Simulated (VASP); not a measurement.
# CoO4F (P2/m) in VASP: single point with r2SCAN+U

Aim: the single point of CoO4F with r2SCAN+U.

Everything below comes from runs of VASP 6.6.1. Logs are shortened: lines on timing, memory, paths and dates and some standing lists are left out, and cuts for length are marked.

## 1. The cell of the first run

It takes space group P2/m (No. 10, monoclinic). The conventional cell has a = 3.664 Å, b = 2.392 Å, c = 3.853 Å, α = 90.00°, β = 92.60°, γ = 90.00°. Co (site symmetry 2/m) has 6 O at 1.64 to 1.67 Å within 2.2 Å. Within 2.0 Å of F (site symmetry 2/m) lie 6 O at 1.52 to 1.61 Å. Within 2.0 Å of O (site symmetry m) lie 2 F at 1.52 Å and 1 Co at 1.67 Å and 1 O at 1.87 Å. Within 2.5 Å of O (site symmetry m) lie 1 F at 1.61 Å and 2 Co at 1.64 Å and 12 O at 2.17 to 2.41 Å.

## 2. Single point, r2SCAN+U

The input, POSCAR:

```
CoO4F
1.0
    3.6638544500      0.0000000000      0.0000000000
    0.0000000000      2.3922926100      0.0000000000
    0.1747823100      0.0000000000      3.8489093900
Co F O
1 1 4
Direct
    0.0000000000      0.0000000000      0.0000000000
    0.5000000000      0.5000000000      0.5000000000
    0.6900000000      0.0000000000      0.3300000000
    0.3100000000      0.0000000000      0.6700000000
    0.7740000000      0.5000000000      0.8140000000
    0.2260000000      0.5000000000      0.1860000000
```

The input, INCAR.step1:

```
SYSTEM = CoO4F
PREC     = Accurate       ! precision mode
ENCUT    = 520            ! plane-wave cutoff, eV
ISMEAR   = -1             ! smearing method
SIGMA    = 0.1            ! smearing width, eV
LREAL    = .FALSE.        ! projectors in reciprocal space
LASPH    = .TRUE.         ! aspherical terms in the spheres
NELM     = 150            ! most SCF steps
LMAXMIX  = 4              ! l up to which the mixer works
LDAU     = .TRUE.         ! DFT+U
LDAUTYPE = 2            
LDAUL    = 2 -1 -1        ! shell
LDAUU    = 4 0 0          ! U, eV
LDAUJ    = 0 0 0        
NBANDS   = 29             ! bands
GGA      = PE             ! functional
ALGO     = Normal         ! electronic algorithm
EDIFF    = 1E-4           ! SCF threshold, eV
LWAVE    = .TRUE.         ! write WAVECAR
LCHARG   = .FALSE.        ! write CHGCAR
```

The input, INCAR.step2:

```
SYSTEM = CoO4F
PREC     = Accurate       ! precision mode
ENCUT    = 520            ! plane-wave cutoff, eV
EDIFF    = 1E-6           ! SCF threshold, eV
ISMEAR   = -1             ! smearing method
SIGMA    = 0.1            ! smearing width, eV
LREAL    = .FALSE.        ! projectors in reciprocal space
LASPH    = .TRUE.         ! aspherical terms in the spheres
NELM     = 150            ! most SCF steps
ALGO     = Normal         ! electronic algorithm
ISIF     = 2              ! what is computed and relaxed
LWAVE    = .FALSE.        ! write WAVECAR
LCHARG   = .FALSE.        ! write CHGCAR
LMAXMIX  = 4              ! l up to which the mixer works
LDAU     = .TRUE.         ! DFT+U
LDAUTYPE = 2            
LDAUL    = 2 -1 -1        ! shell
LDAUU    = 4 0 0          ! U, eV
LDAUJ    = 0 0 0        
LDAUPRINT= 1            
METAGGA  = R2SCAN         ! meta-GGA
LMIXTAU  = .TRUE.       
NBANDS   = 29             ! bands
ISTART   = 1
```

The input, KPOINTS:

```
Automatic mesh
0
G
  5 7 5
  0 0 0
```

Potentials or basis: VASP PAW PBE potentials, release 64 (Co, F, O).

Run with:

```sh
cat potpaw_PBE.64/Co/POTCAR potpaw_PBE.64/F/POTCAR potpaw_PBE.64/O/POTCAR > POTCAR
cp INCAR.step1 INCAR
mpirun -np 1 vasp_std > vasp.out
cp INCAR.step2 INCAR
mpirun -np 1 vasp_std > vasp.out
```

OUTCAR:

```text
SYSTEM = CoO4F
   PREC = Accurate
   ENCUT = 520
   EDIFF = 1E-6
   ISMEAR = -1
   LREAL = .FALSE.
   LASPH = .TRUE.
   NELM = 150
   ISIF = 2
   METAGGA = R2SCAN
   ISTART = 1

 ion  position               nearest neighbor table
   1  0.000  0.000  0.000-   5 1.64   6 1.64   5 1.64   6 1.64   3 1.67   4 1.67
   2  0.500  0.500  0.500-   3 1.52   4 1.52   3 1.52   4 1.52   5 1.61   6 1.61
   3  0.690  0.000  0.330-   2 1.52   2 1.52   1 1.67   4 1.87
   4  0.310  0.000  0.670-   2 1.52   2 1.52   1 1.67   3 1.87
   5  0.774  0.500  0.814-   2 1.61   1 1.64   1 1.64
   6  0.226  0.500  0.186-   2 1.61   1 1.64   1 1.64

  LATTYP: Found a simple monoclinic cell.
 ALAT       =     3.6638544500
 B/A-ratio  =     0.6529442265
 C/A-ratio  =     1.0515908606
 COS(beta)  =    -0.0453641167

  Lattice vectors:

 A1 = (   3.6638544500,   0.0000000000,   0.0000000000)
 A2 = (   0.0000000000,  -2.3922926100,   0.0000000000)
 A3 = (  -0.1747823100,   0.0000000000,  -3.8489093900)

Analysis of symmetry for initial positions (statically):
=====================================================================
 Subroutine PRICEL returns:
 Original cell was already a primitive cell.

 Routine SETGRP: Setting up the symmetry group for a
 simple monoclinic supercell.

 Subroutine GETGRP returns: Found  4 space group operations
 (whereof  4 operations were pure point group operations)
 out of a pool of  4 trial point group operations.

The static configuration has the point symmetry C_2h.

Analysis of symmetry for dynamics (positions and initial velocities):
=====================================================================
 Subroutine PRICEL returns:
 Original cell was already a primitive cell.

 Routine SETGRP: Setting up the symmetry group for a
 simple monoclinic supercell.

 Subroutine GETGRP returns: Found  4 space group operations
 (whereof  4 operations were pure point group operations)
 out of a pool of  4 trial point group operations.

The dynamic configuration has the point symmetry C_2h.

 Subroutine INISYM returns: Found  4 space group operations
 (whereof  4 operations are pure point group operations),
 and found     1 'primitive' translations

----------------------------------------------------------------------------------------

                                     Primitive cell

  volume of cell :      33.7357

  direct lattice vectors                    reciprocal lattice vectors
     3.663854450  0.000000000  0.000000000     0.272936606  0.000000000 -0.012394288
     0.000000000  2.392292610  0.000000000     0.000000000  0.418009066  0.000000000
     0.174782310  0.000000000  3.848909390     0.000000000  0.000000000  0.259813859

  length of vectors
     3.663854450  2.392292610  3.852875854     0.273217879  0.418009066  0.259813859

  position of ions in fractional coordinates (direct lattice)
     0.000000000  0.000000000  0.000000000
     0.500000000  0.500000000  0.500000000
     0.690000000  0.000000000  0.330000000
     0.310000000  0.000000000  0.670000000
     0.774000000  0.500000000  0.814000000
     0.226000000  0.500000000  0.186000000

  ion indices of the primitive-cell ions
   primitive index   ion index
                 1           1
                 2           2
                 3           3
                 4           4
                 5           5
                 6           6

----------------------------------------------------------------------------------------

[... 57 lines left out ...]
   NGX,Y,Z   is equivalent  to a cutoff of  12.70, 12.51, 12.94 a.u.
   NGXF,Y,Z  is equivalent  to a cutoff of  25.41, 25.02, 25.89 a.u.
 SYSTEM =  CoO4F
   PREC   = accura    normal or accurate (medium, high low for compatibility)
   ISTART =      1    job   : 0-new  1-cont  2-samecut
   ICHARG =      0    charge: 1-file 2-atom 10-const
   ISPIN  =      1    spin polarized calculation?
   LNONCOLLINEAR =      F non collinear calculations
   LSORBIT =      F    spin-orbit coupling
   LASPH  =      T    aspherical Exc in radial PAW
   ENCUT  =  520.0 eV  38.22 Ry    6.18 a.u.   6.81  4.45  7.16*2*pi/ulx,y,z
   NELM   =    150;   NELMIN=  2; NELMDL=  0     # of ELM steps
   EDIFF  = 0.1E-05   stopping-criterion for ELM
   LREAL  =      F    real-space projection
   EDIFFG = 0.1E-04   stopping-criterion for IOM
   NSW    =      0    number of steps for IOM
   IBRION =     -1    ionic relax: 0-MD 1-quasi-New 2-CG
   NFREE  =      0    steps in history (QN), initial steepest desc. (CG)
   ISIF   =      2    stress and relaxation
   ISYM   =      2    0-nonsym 1-usesym 2-fastsym
   POTIM  = 0.5000    time-step for ionic-motion
   TEBEG  =    0.0;   TEEND  =   0.0 temperature during run
   PSTRESS=    0.0 pullay stress
   NELECT =      40.0000    total number of electrons
   NUPDOWN=      -1.0000    fix difference up-down
   EMIN   =  10.00;   EMAX   =-10.00  energy-range for DOS
   EFERMI =   0.00;   METHOD = LEGACY
   ISMEAR =    -1;   SIGMA  =   0.10  broadening in eV -4-tet -1-fermi 0-gaus
   EFERMI_NEDOS =   21; number of points for ismear=-14 and -15
   IALGO  =     38    algorithm
   IMIX   =      4    mixing-type and parameters
     AMIX     =   0.40;   BMIX     =  1.00
     AMIX_MAG =   1.60;   BMIX_MAG =  1.00
  volume/ion in A,a.u.               =       5.62        37.94
  Fermi-wavevector in a.u.,A,eV,Ry     =   1.732732  3.274389 40.849596  3.002361
  Thomas-Fermi vector in A             =   2.806853
   LORBIT       =      0    0 simple, 1 ext, 2 COOP (PROOUT), +10 PAW based schemes
 LDA+U is selected, type is set to LDAUTYPE =  2
   angular momentum for each species LDAUL =     2   -1   -1
   U (eV)           for each species LDAUU =   4.0  0.0  0.0
   J (eV)           for each species LDAUJ =   0.0  0.0  0.0
   METAGGA = R2SCAN    functional components
   LHFCALC =     F    Hartree Fock is set to
   AEXX    =    0.0000 exact exchange contribution
   IVDW    =     0    specifies the selected vdW correction
   LEPSILON=     F    determine dielectric tensor
   LRPA    =     F    only Hartree local field effects (RPA)
 non-spin polarized calculation
  energy-cutoff  :      520.00
  volume of cell :       33.74
 maximum number of plane-waves:       923
   NGX = 13   NGY =  9   NGZ = 15

atom =   1  type =  1  l = 2

 onsite density matrix

spin component  1

  0.7812 -0.1129  0.0000  0.0000  0.0000
 -0.1129  0.8007  0.0000  0.0000  0.0000
  0.0000  0.0000  0.9034  0.0565 -0.0255
  0.0000  0.0000  0.0565  0.6866  0.0678
  0.0000  0.0000 -0.0255  0.0678  0.9156

spin component  2

  0.7812 -0.1129  0.0000  0.0000  0.0000
 -0.1129  0.8007  0.0000  0.0000  0.0000
  0.0000  0.0000  0.9034  0.0565 -0.0255
  0.0000  0.0000  0.0565  0.6866  0.0678
  0.0000  0.0000 -0.0255  0.0678  0.9156

 occupancies and eigenvectors

  o =  0.6530  v =  0.0000  0.0000 -0.2379  0.9346 -0.2645  0.0000  0.0000  0.0000  0.0000  0.0000      0.0000  0.0000  0.0000  0.0000  0.0000  0.0000  0.0000  0.0000  0.0000  0.0000
  o =  0.6530  v =  0.0000  0.0000  0.0000  0.0000  0.0000  0.0000  0.0000 -0.2379  0.9346 -0.2645      0.0000  0.0000  0.0000  0.0000  0.0000  0.0000  0.0000  0.0000  0.0000  0.0000
  o =  0.6777  v =  0.0000  0.0000  0.0000  0.0000  0.0000 -0.7369 -0.6760  0.0000  0.0000  0.0000      0.0000  0.0000  0.0000  0.0000  0.0000  0.0000  0.0000  0.0000  0.0000  0.0000
  o =  0.6777  v = -0.7369 -0.6760  0.0000  0.0000  0.0000  0.0000  0.0000  0.0000  0.0000  0.0000      0.0000  0.0000  0.0000  0.0000  0.0000  0.0000  0.0000  0.0000  0.0000  0.0000
  o =  0.9043  v = -0.6760  0.7369  0.0000  0.0000  0.0000  0.0000  0.0000  0.0000  0.0000  0.0000      0.0000  0.0000  0.0000  0.0000  0.0000  0.0000  0.0000  0.0000  0.0000  0.0000
  o =  0.9043  v =  0.0000  0.0000  0.0000  0.0000  0.0000 -0.6760  0.7369  0.0000  0.0000  0.0000      0.0000  0.0000  0.0000  0.0000  0.0000  0.0000  0.0000  0.0000  0.0000  0.0000
  o =  0.9140  v =  0.0000  0.0000  0.8803  0.3226  0.3478  0.0000  0.0000  0.0000  0.0000  0.0000      0.0000  0.0000  0.0000  0.0000  0.0000  0.0000  0.0000  0.0000  0.0000  0.0000
  o =  0.9140  v =  0.0000  0.0000  0.0000  0.0000  0.0000  0.0000  0.0000  0.8803  0.3226  0.3478      0.0000  0.0000  0.0000  0.0000  0.0000  0.0000  0.0000  0.0000  0.0000  0.0000
  o =  0.9386  v =  0.0000  0.0000  0.0000  0.0000  0.0000  0.0000  0.0000 -0.4104  0.1501  0.8995      0.0000  0.0000  0.0000  0.0000  0.0000  0.0000  0.0000  0.0000  0.0000  0.0000
  o =  0.9386  v =  0.0000  0.0000 -0.4104  0.1501  0.8995  0.0000  0.0000  0.0000  0.0000  0.0000      0.0000  0.0000  0.0000  0.0000  0.0000  0.0000  0.0000  0.0000  0.0000  0.0000

 number of electron      39.9999994 magnetization

 Free energy of the ion-electron system (eV)
  ---------------------------------------------------
  ext. energy  EPLUGINS =         0.00000000
  ---------------------------------------------------
  free energy    TOTEN  =       -20.21494093 eV

  energy without entropy =      -20.11256550  energy(sigma->0) =      -20.16375321

 E-fermi :   9.6344     XC(G=0): -15.3662

 val. band max:        9.6102676157   @ k =   0.0000   0.4286   0.4000
 cond. band min:       9.6495777075   @ k =   0.2000   0.0000   0.4000
 fundamental gap:      0.0393100918
 Fermi energy:         9.6344370664

 k-point     1 :       0.0000    0.0000    0.0000
  band No.  band energies     occupation
      1     -24.6714      2.00000
      2     -12.5335      2.00000
      3     -12.3431      2.00000
      4     -11.3292      2.00000
      5      -8.8606      2.00000
      6      -3.7948      2.00000
[... 757 lines left out ...]
     28      29.5023      0.00000
     29      29.6141      0.00000

 [... further k-points ...]

------------------------ aborting loop because EDIFF is reached ----------------------------------------

  FORCE on cell =-STRESS in cart. coord.  units (eV):
  Direction    XX          YY          ZZ          XY          YZ          ZX
  --------------------------------------------------------------------------------------
  -------------------------------------------------------------------------------------
  Total       45.2635623     60.9854872     46.6459215      0.0000000      0.0000000      2.4454538
  in kB     2149.6567269   2896.3222572   2215.3077226      0.0000000      0.0000000    116.1394738
  external PRESSURE =    2420.4289022 kB  Pullay stress =       0.0000000 kB

 VOLUME and BASIS-vectors are now :
 -----------------------------------------------------------------------------
  energy-cutoff  :      520.00
  volume of cell :       33.74
      direct lattice vectors                 reciprocal lattice vectors
     3.663854450  0.000000000  0.000000000     0.272936606  0.000000000 -0.012394288
     0.000000000  2.392292610  0.000000000     0.000000000  0.418009066  0.000000000
     0.174782310  0.000000000  3.848909390     0.000000000  0.000000000  0.259813859

 POSITION                                       TOTAL-FORCE (eV/Angst)
 -----------------------------------------------------------------------------------
      0.00000      0.00000      0.00000         0.000000      0.000000      0.000000
      1.91932      1.19615      1.92445        -0.000000      0.000000      0.000000
      2.58574      0.00000      1.27014         6.148814      0.000000     -4.774203
      1.25290      0.00000      2.57877        -6.148814      0.000000      4.774203
      2.97810      1.19615      3.13301         1.340016     -0.000000      2.632020
      0.86054      1.19615      0.71590        -1.340016      0.000000     -2.632020
 -----------------------------------------------------------------------------------
    total drift:                               -0.000000      0.000000     -0.000000

  FREE ENERGIE OF THE ION-ELECTRON SYSTEM (eV)
  ---------------------------------------------------
  free  energy   TOTEN  =       -20.2149409326 eV

  energy  without entropy=      -20.1125654974  energy(sigma->0) =      -20.16375321
```

Wall time 2.6 min (1 thread of Intel Xeon Platinum 8488C (Sapphire Rapids), shared host); peak memory 0.18 GiB.

Results:

```
Free energy            : -20.2149 eV
Pressure               : 242.0 GPa
Largest force          : 7.785 eV/Å
Band gap on the k mesh : zero (bands 20 and 21 overlap by 1.03 eV)
```

Forces in eV/Å, atoms in the order of the input:
```
Co   0.000  0.000  0.000
F    0.000  0.000  0.000
O    6.149  0.000 -4.774
O   -6.149  0.000  4.774
O    1.340  0.000  2.632
O   -1.340  0.000 -2.632
```

Stress tensor (GPa, compression positive):
```
214.97   0.00  11.61
  0.00 289.63   0.00
 11.61   0.00 221.53
```

Levels at points of the mesh, in eV from the Fermi level:
```tsv
k point	band 16	band 17	band 18	band 19	band 20	band 21	band 22	band 23	band 24	band 25
(0.00, 0.00, 0.00)	-1.85	-1.82	-1.33	-1.10	-0.06	0.95	1.31	2.43	3.46	4.46
```

Eigenvalues of the final occupation matrices:
| site | spin | trace | eigenvalues |
| --- | --- | --- | --- |
| site 1 d | 1 | 4.09 | 0.65 0.68 0.90 0.91 0.94 |
| site 1 d | 2 | 4.09 | 0.65 0.68 0.90 0.91 0.94 |

Caveat: the k points lie up to 0.38 Å⁻¹ apart, too coarse for converged energies and pressures of a metal; the PAW data sets were made with another functional, which shifts forces and pressure a little; the run has no spin polarisation; U without spin polarisation on a metal has little footing. Spin polarisation is off, so any magnetic state and its effect on volume and gap are missing.
